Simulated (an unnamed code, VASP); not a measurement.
**Se: VASP beside the unnamed code**

```xyz
1
Lattice="3.0066 0.0000 0.0000 -1.0022 2.8346 0.0000 -1.0022 -1.4173 2.4549" Properties=species:S:1:pos:R:3 pbc="T T T"
Se    0.0000    0.0000    0.0000
```

Alike in both runs: functional RPBE; k mesh 19 × 19 × 19; occupations methfessel-paxton of order 1, width 0.05 eV; no spin polarisation.

The unnamed code relaxed the structure, and its values are those at the end. VASP's run is a single point on that final structure, the one shown.

```csv
,VASP,unnamed code
version,VASP 6.6.1,unnamed code
potentials or method,"VASP PAW PBE potentials, release 64 (Se), cutoff 500 eV","plane waves, PAW"
valence electrons in the cell,6,16
```

|  | VASP | unnamed code | unnamed code less VASP |
| --- | --- | --- | --- |
| pressure (GPa) | 0.0 | 0.0 | +0.05 |

VASP's potentials were made for PBE, not for RPBE. The functional is the same, so the differences come from potentials, cutoffs and numerics. VASP's potentials hold 6 valence electrons a cell and the unnamed code's 16, so a difference there can come from the potentials and not from the codes.
